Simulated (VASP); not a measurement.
# Ir4Pt3 (P6/mmm) in VASP: single point with PBE

Aim: the single point of Ir4Pt3 with PBE.

Program: VASP 6.6.1. These are calculated values, not measurements. Logs are shortened: lines on timing, memory, paths and dates and some standing lists are left out, and cuts for length are marked.

### Step 1. The cell of the first run

Symmetry: P6/mmm, No. 191, hexagonal system. Conventional cell: a = 5.237 Å, b = 5.237 Å, c = 5.314 Å, α = 90.00°, β = 90.00°, γ = 120.00°. Within 3.5 Å of Ir (site symmetry mmm) lie 4 Ir at 2.62 Å and 2 Pt at 2.66 Å. Within 3.5 Å of Ir (site symmetry 6/mmm) lie 6 Pt at 2.62 Å. Pt (site symmetry mmm) has 4 Ir at 2.62 to 2.66 Å and 4 Pt at 2.62 Å within 3.5 Å.

The cell was generated, and may not be a known phase.

### Step 2. Single point, PBE

Contents of INCAR:

```
SYSTEM = Ir4Pt3
  ALGO = Normal
  EDIFF = 1E-6
  ENCUT = 570
  GGA = PE
  GGA_COMPAT = .FALSE.
  ISIF = 2
  ISMEAR = 0
  LASPH = .TRUE.
  LCHARG = .FALSE.
  LREAL = .FALSE.
  LWAVE = .FALSE.
  NBANDS = 70
  NELM = 120
  PREC = Accurate
  SIGMA = 0.2
```

Contents of KPOINTS:

```
k-points
0
G
  4 4 3
  0 0 0
```

Contents of POSCAR:

```
Ir4Pt3
1.0
    5.2374076252      0.0000000000      0.0000000000
   -2.6187038126      4.5357280534      0.0000000000
    0.0000000000      0.0000000000      5.3142153882
Ir Pt
4 3
Direct
    0.5000000000      0.0000000000      0.5000000000
    0.0000000000      0.5000000000      0.5000000000
    0.5000000000      0.5000000000      0.5000000000
    0.0000000000      0.0000000000      0.0000000000
    0.5000000000      0.0000000000      0.0000000000
    0.0000000000      0.5000000000      0.0000000000
    0.5000000000      0.5000000000      0.0000000000
```

Potentials or basis: VASP PAW PBE potentials, release 64 (Ir_sv_GW, Pt_sv_GW).

Run with:

```sh
$ cat potpaw_PBE.64/Ir_sv_GW/POTCAR potpaw_PBE.64/Pt_sv_GW/POTCAR > POTCAR
$ mpirun -np 1 vasp_std > vasp.out
```

OUTCAR:

```text
SYSTEM = Ir4Pt3
   EDIFF = 1E-6
   ENCUT = 570
   GGA = PE
   ISIF = 2
   ISMEAR = 0
   LASPH = .TRUE.
   LREAL = .FALSE.
   NELM = 120
   PREC = Accurate

 ion  position               nearest neighbor table
   1  0.500  0.000  0.500-   2 2.62   3 2.62   3 2.62   2 2.62   5 2.66   5 2.66
   2  0.000  0.500  0.500-   3 2.62   3 2.62   1 2.62   1 2.62   6 2.66   6 2.66
   3  0.500  0.500  0.500-   2 2.62   2 2.62   1 2.62   1 2.62   7 2.66   7 2.66
   4  0.000  0.000  0.000-   5 2.62   5 2.62   7 2.62   6 2.62   6 2.62   7 2.62
   5  0.500  0.000  0.000-   4 2.62   4 2.62   7 2.62   7 2.62   6 2.62   6 2.62   1 2.66   1 2.66

   6  0.000  0.500  0.000-   7 2.62   7 2.62   4 2.62   4 2.62   5 2.62   5 2.62   2 2.66   2 2.66

   7  0.500  0.500  0.000-   6 2.62   6 2.62   4 2.62   5 2.62   5 2.62   4 2.62   3 2.66   3 2.66

  LATTYP: Found a hexagonal cell.
 ALAT       =     5.2374076252
 C/A-ratio  =     1.0146652253

  Lattice vectors:

 A1 = (   5.2374076252,   0.0000000000,   0.0000000000)
 A2 = (  -2.6187038126,   4.5357280534,   0.0000000000)
 A3 = (   0.0000000000,   0.0000000000,   5.3142153882)

Analysis of symmetry for initial positions (statically):
=====================================================================
 Subroutine PRICEL returns:
 Original cell was already a primitive cell.

 Routine SETGRP: Setting up the symmetry group for a
 hexagonal supercell.

 Subroutine GETGRP returns: Found 24 space group operations
 (whereof 24 operations were pure point group operations)
 out of a pool of 24 trial point group operations.

The static configuration has the point symmetry D_6h.

Analysis of symmetry for dynamics (positions and initial velocities):
=====================================================================
 Subroutine PRICEL returns:
 Original cell was already a primitive cell.

 Routine SETGRP: Setting up the symmetry group for a
 hexagonal supercell.

 Subroutine GETGRP returns: Found 24 space group operations
 (whereof 24 operations were pure point group operations)
 out of a pool of 24 trial point group operations.

The dynamic configuration has the point symmetry D_6h.

 Subroutine INISYM returns: Found 24 space group operations
 (whereof 24 operations are pure point group operations),
 and found     1 'primitive' translations

----------------------------------------------------------------------------------------

                                     Primitive cell

  volume of cell :     126.2416

  direct lattice vectors                    reciprocal lattice vectors
     5.237407625  0.000000000  0.000000000     0.190934155  0.110235886  0.000000000
    -2.618703813  4.535728053  0.000000000     0.000000000  0.220471772  0.000000000
     0.000000000  0.000000000  5.314215388     0.000000000  0.000000000  0.188174533

  length of vectors
     5.237407625  5.237407625  5.314215388     0.220471772  0.220471772  0.188174533

  position of ions in fractional coordinates (direct lattice)
     0.500000000  0.000000000  0.500000000
     0.000000000  0.500000000  0.500000000
     0.500000000  0.500000000  0.500000000
     0.000000000  0.000000000  0.000000000
     0.500000000  0.000000000  0.000000000
     0.000000000  0.500000000  0.000000000
     0.500000000  0.500000000  0.000000000

  ion indices of the primitive-cell ions
   primitive index   ion index
                 1           1
                 2           2
                 3           3
                 4           4
                 5           5
                 6           6
                 7           7

----------------------------------------------------------------------------------------

 KPOINTS: k-points

Automatic generation of k-mesh.
 Grid dimensions read from file:
 generate k-points for:    4    4    3

 Generating k-lattice:

  Cartesian coordinates                     Fractional coordinates (reciprocal lattice)
     0.047733539  0.027558971  0.000000000     0.250000000  0.000000000  0.000000000
     0.000000000  0.055117943  0.000000000     0.000000000  0.250000000  0.000000000
     0.000000000  0.000000000  0.062724844     0.000000000  0.000000000  0.333333333

  Length of vectors
     0.055117943  0.055117943  0.062724844

  Shift w.r.t. Gamma in fractional coordinates (k-lattice)
     0.000000000  0.000000000  0.000000000

 Subroutine IBZKPT returns following result:
 ===========================================

 Found      8 irreducible k-points:

 Following reciprocal coordinates:
            Coordinates               Weight
  0.000000  0.000000  0.000000      1.000000
  0.250000  0.000000  0.000000      6.000000
  0.500000  0.000000  0.000000      3.000000
  0.250000  0.250000  0.000000      6.000000
  0.000000  0.000000  0.333333      2.000000
  0.250000  0.000000  0.333333     12.000000
  0.500000  0.000000  0.333333      6.000000
  0.250000  0.250000  0.333333     12.000000
   k-points           NKPTS =      8   k-points in BZ     NKDIM =      8   number of bands    NBANDS=     70
   number of dos      NEDOS =    301   number of ions     NIONS =      7
   total plane-waves  NPLWV =  74088
   dimension x,y,z NGX =    42 NGY =   42 NGZ =   42
   dimension x,y,z NGXF=    84 NGYF=   84 NGZF=   84
   ions per type =               4   3
   NGX,Y,Z   is equivalent  to a cutoff of  13.33, 13.33, 13.14 a.u.
   NGXF,Y,Z  is equivalent  to a cutoff of  26.66, 26.66, 26.28 a.u.
 SYSTEM =  Ir4Pt3
   PREC   = accura    normal or accurate (medium, high low for compatibility)
   ISTART =      0    job   : 0-new  1-cont  2-samecut
   ICHARG =      2    charge: 1-file 2-atom 10-const
   ISPIN  =      1    spin polarized calculation?
   LNONCOLLINEAR =      F non collinear calculations
   LSORBIT =      F    spin-orbit coupling
   LASPH  =      T    aspherical Exc in radial PAW
   ENCUT  =  570.0 eV  41.89 Ry    6.47 a.u.  10.20 10.20 10.35*2*pi/ulx,y,z
   NELM   =    120;   NELMIN=  2; NELMDL= -5     # of ELM steps
   EDIFF  = 0.1E-05   stopping-criterion for ELM
   LREAL  =      F    real-space projection
   EDIFFG = 0.1E-04   stopping-criterion for IOM
   NSW    =      0    number of steps for IOM
   IBRION =     -1    ionic relax: 0-MD 1-quasi-New 2-CG
   NFREE  =      0    steps in history (QN), initial steepest desc. (CG)
   ISIF   =      2    stress and relaxation
   ISYM   =      2    0-nonsym 1-usesym 2-fastsym
   POTIM  = 0.5000    time-step for ionic-motion
   TEBEG  =    0.0;   TEEND  =   0.0 temperature during run
   PSTRESS=    0.0 pullay stress
   NELECT =     122.0000    total number of electrons
   NUPDOWN=      -1.0000    fix difference up-down
   EMIN   =  10.00;   EMAX   =-10.00  energy-range for DOS
   EFERMI =   0.00;   METHOD = LEGACY
   ISMEAR =     0;   SIGMA  =   0.20  broadening in eV -4-tet -1-fermi 0-gaus
   EFERMI_NEDOS =   21; number of points for ismear=-14 and -15
   IALGO  =     38    algorithm
   IMIX   =      4    mixing-type and parameters
     AMIX     =   0.40;   BMIX     =  1.00
     AMIX_MAG =   1.60;   BMIX_MAG =  1.00
  volume/ion in A,a.u.               =      18.03       121.70
  Fermi-wavevector in a.u.,A,eV,Ry     =   1.618554  3.058624 35.643426  2.619718
  Thomas-Fermi vector in A             =   2.712798
   LORBIT       =      0    0 simple, 1 ext, 2 COOP (PROOUT), +10 PAW based schemes
   GGA     = PE    functional components
   LHFCALC =     F    Hartree Fock is set to
   AEXX    =    0.0000 exact exchange contribution
   IVDW    =     0    specifies the selected vdW correction
   LEPSILON=     F    determine dielectric tensor
   LRPA    =     F    only Hartree local field effects (RPA)
 non-spin polarized calculation
 Gauss-broadening in eV      SIGMA  =   0.20
  energy-cutoff  :      570.00
  volume of cell :      126.24
 maximum number of plane-waves:      3916
 NGX is ok and might be reduce to    42

 number of electron     122.0000001 magnetization

 Free energy of the ion-electron system (eV)
  ---------------------------------------------------
  ext. energy  EPLUGINS =         0.00000000
  ---------------------------------------------------
  free energy    TOTEN  =       -49.16389837 eV

  energy without entropy =      -48.83717702  energy(sigma->0) =      -49.00053770

 E-fermi :   8.2535     XC(G=0): -12.7598

 val. band max:        8.2395523089   @ k =   0.5000   0.0000   0.3333
 cond. band min:       8.2568491940   @ k =   0.5000   0.0000   0.0000
 fundamental gap:      0.0172968851
 Fermi energy:         8.2534604865

 k-point     1 :       0.0000    0.0000    0.0000
  band No.  band energies     occupation
      1     -90.5474      2.00000
      2     -90.5100      2.00000
      3     -90.5100      2.00000
      4     -83.8049      2.00000
      5     -83.7513      2.00000
      6     -83.7513      2.00000
[... 62 lines left out ...]
     69      12.4284      0.00000
     70      13.4221      0.00000

 k-point     2 :       0.2500    0.0000    0.0000
  band No.  band energies     occupation
      1     -90.5428      2.00000
      2     -90.5151      2.00000
      3     -90.5103      2.00000
      4     -83.7982      2.00000
      5     -83.7584      2.00000
      6     -83.7516      2.00000
[... 62 lines left out ...]
     69      12.5687      0.00000
     70      13.3914      0.00000

 k-point     3 :       0.5000    0.0000    0.0000
  band No.  band energies     occupation
      1     -90.5349      2.00000
      2     -90.5226      2.00000
      3     -90.5102      2.00000
      4     -83.7870      2.00000
      5     -83.7693      2.00000
      6     -83.7515      2.00000
[... 354 lines left out ...]
     69      12.0021      0.00000
     70      13.2715      0.00000

 k-point     8 :       0.2500    0.2500    0.3333
  band No.  band energies     occupation
      1     -90.5349      2.00000
      2     -90.5228      2.00000
      3     -90.5103      2.00000
      4     -83.7871      2.00000
      5     -83.7696      2.00000
      6     -83.7516      2.00000
[... 62 lines left out ...]
     69      10.6199      0.00000
     70      14.5288      0.00000

------------------------ aborting loop because EDIFF is reached ----------------------------------------

  FORCE on cell =-STRESS in cart. coord.  units (eV):
  Direction    XX          YY          ZZ          XY          YZ          ZX
  --------------------------------------------------------------------------------------
  -------------------------------------------------------------------------------------
  Total       -0.5128637     -0.5128637     -1.0683395      0.0000000      0.0000000      0.0000000
  in kB       -6.5089355     -6.5089355    -13.5586778      0.0000000      0.0000000      0.0000000
  external PRESSURE =      -8.8588496 kB  Pullay stress =       0.0000000 kB

 VOLUME and BASIS-vectors are now :
 -----------------------------------------------------------------------------
  energy-cutoff  :      570.00
  volume of cell :      126.24
      direct lattice vectors                 reciprocal lattice vectors
     5.237407625  0.000000000  0.000000000     0.190934155  0.110235886  0.000000000
    -2.618703813  4.535728053  0.000000000     0.000000000  0.220471772  0.000000000
     0.000000000  0.000000000  5.314215388     0.000000000  0.000000000  0.188174533

 POSITION                                       TOTAL-FORCE (eV/Angst)
 -----------------------------------------------------------------------------------
      2.61870      0.00000      2.65711         0.000000      0.000000      0.000000
     -1.30935      2.26786      2.65711         0.000000      0.000000      0.000000
      1.30935      2.26786      2.65711        -0.000000      0.000000      0.000000
      0.00000      0.00000      0.00000         0.000000      0.000000      0.000000
      2.61870      0.00000      0.00000        -0.000000      0.000000      0.000000
     -1.30935      2.26786      0.00000         0.000000      0.000000      0.000000
      1.30935      2.26786      0.00000        -0.000000      0.000000      0.000000
 -----------------------------------------------------------------------------------
    total drift:                               -0.000000      0.000000     -0.000000

  FREE ENERGIE OF THE ION-ELECTRON SYSTEM (eV)
  ---------------------------------------------------
  free  energy   TOTEN  =       -49.1638983711 eV

  energy  without entropy=      -48.8371770235  energy(sigma->0) =      -49.00053770
```

Wall time 2.2 min (1 thread of Intel Xeon Platinum 8488C (Sapphire Rapids), shared host); peak memory 0.29 GiB.

Results:

```
Free energy            : -49.1639 eV
Pressure               : -0.9 GPa
Band gap on the k mesh : zero (bands 61 and 62 overlap by 1.17 eV)
```

Stress tensor (GPa, compression positive):
```
-0.65  0.00  0.00
 0.00 -0.65  0.00
 0.00  0.00 -1.36
```

Levels at points of the mesh, in eV from the Fermi level:
```tsv
k point	band 56	band 57	band 58	band 59	band 60	band 61	band 62	band 63	band 64	band 65
(0.00, 0.00, 0.00)	0.03	0.18	0.53	0.79	0.79	0.88	1.08	1.08	1.54	1.54
(0.50, 0.00, 0.00)	-1.03	-0.79	-0.77	-0.77	-0.32	-0.18	-0.08	0.00	0.72	2.03
```

Caveat: the k points lie up to 0.39 Å⁻¹ apart, too coarse for converged energies and pressures of a metal; spin-orbit coupling is left out, which moves the levels of the heavy elements.
